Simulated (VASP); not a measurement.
# Eu: single point with r2SCAN

The system is Eu.

```xyz
1
Lattice="0.0000 2.6500 2.6500 2.6500 0.0000 2.6500 2.6500 2.6500 0.0000" Properties=species:S:1:pos:R:3 pbc="T T T"
Eu    0.0000    0.0000    0.0000
```

This isn't the form of Eu at room conditions, which is bcc.

| Property | Result |
| --- | --- |
| Program | VASP 6.6.1 |
| Task | single point |
| Functional | r2SCAN |
| Potentials or basis | VASP PAW PBE potentials, release 64 (Eu) |
| Cutoff | 800 eV |
| k mesh | 4 × 4 × 4 |
| Occupations | gaussian, width 0.05 eV |
| Spin | no spin polarisation |
| Dipole correction | no |
| Further INCAR settings | ALGO = Normal; EDIFF = 1e-06; NBANDS = 14 |

```yaml
Pressure: -5.0 GPa
Band_gap_on_the_k_mesh: zero (an odd number of electrons rules out a gap without spin polarisation)
```

Levels at points of the mesh, in eV from the Fermi level:
| k point | band 5 | band 6 | band 7 | band 8 | band 9 | band 10 | band 11 | band 12 | band 13 | band 14 |
| --- | --- | --- | --- | --- | --- | --- | --- | --- | --- | --- |
| (0.00, 0.00, 0.00) | -4.15 | -0.18 | -0.05 | -0.05 | -0.05 | 0.14 | 0.14 | 0.14 | 2.57 | 2.57 |
| (0.50, 0.00, 0.00) | -1.42 | -0.17 | -0.05 | -0.05 | 0.02 | 0.10 | 0.10 | 0.14 | 1.49 | 2.34 |
| (0.50, 0.50, 0.00) | -1.30 | -0.34 | -0.03 | -0.03 | -0.03 | -0.02 | 0.07 | 0.07 | 0.12 | 3.07 |

It took 100 s on 1 thread of Intel Xeon 8481C, with other jobs on the host, peak memory 0.24 GiB.

Caveat: the k points lie up to 0.51 Å⁻¹ apart, too coarse for converged energies and pressures of a metal; the PAW data sets were made with another functional, which shifts forces and pressure a little; spin-orbit coupling is left out, which moves the levels of the heavy elements; semilocal functionals describe open f shells poorly, which spoils levels, moments and volumes. Spin polarisation is off, so any magnetic state and its effect on volume and gap are missing.
